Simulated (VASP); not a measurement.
Crystal: TiSn5.

```
CELL_PARAMETERS angstrom
5.91621 0.00000 0.00000
-2.95811 5.12359 0.00000
0.00000 0.00000 4.88858
ATOMIC_POSITIONS crystal
Ti 0.00000 0.00000 0.00000
Sn 0.33333 0.66667 0.00000
Sn 0.66667 0.33333 0.00000
Sn 0.50000 0.00000 0.50000
Sn 0.50000 0.50000 0.50000
Sn 0.00000 0.50000 0.50000
```

The cell was generated, and may not be a known phase.

* Program: VASP 6.6.1
* Task: relaxation of cell and atoms
* Functional: PBE
* Potentials or basis: VASP PAW PBE potentials, release 64 (Ti_sv, Sn_d)
* Cutoff: 600 eV
* k mesh: 3 × 3 × 4
* Occupations: gaussian, width 0.1 eV
* Spin: no spin polarisation

At the start: pressure 11.2 GPa; volume 24.70 Å³/atom.

Task: Where does the relaxation end?

Result: Over 6 steps the energy falls by 171.7 meV/atom and the volume is 28.70 Å³/atom (+16.2 %); space group P6/mmm (No. 191, to 0.1 Å) before and after.

Step by step:
```tsv
step	energy change (eV)	largest force (eV/Å)	pressure (GPa)	volume (Å³)
1	0.0000	0.0000	11.18	148.18
2	-0.8386	0.0000	-3.40	187.86
3	-0.9997	0.0000	-0.49	174.36
4	-0.9999	0.0000	-0.63	174.91
5	-1.0279	0.0000	-0.15	172.93
6	-1.0299	0.0000	0.06	172.21
```

Final structure:
```cif
data_structure
_symmetry_space_group_name_H-M 'P 1'
_symmetry_Int_Tables_number 1
_cell_length_a 6.0411
_cell_length_b 6.0411
_cell_length_c 5.4489
_cell_angle_alpha 90.000
_cell_angle_beta 90.000
_cell_angle_gamma 120.000
_cell_volume 172.21
loop_
_atom_site_label
_atom_site_type_symbol
_atom_site_fract_x
_atom_site_fract_y
_atom_site_fract_z
_atom_site_occupancy
Ti1 Ti 0.00000 0.00000 0.00000 1
Sn1 Sn 0.33333 0.66667 0.00000 1
Sn2 Sn 0.66667 0.33333 0.00000 1
Sn3 Sn 0.50000 0.00000 0.50000 1
Sn4 Sn 0.50000 0.50000 0.50000 1
Sn5 Sn 0.00000 0.50000 0.50000 1
```

Caveat: the k points lie up to 0.40 Å⁻¹ apart in the final cell; the volume moved by over 15 % at a fixed basis, so the end points are rough.

Run time: the PBE cell relaxation behind this (6 atoms in its input) took 52 min (wall time) on one MPI rank of Intel Xeon 8259CL. The command was `mpirun -np 1 vasp_std > vasp.out`. The host was shared, so the time is rough.
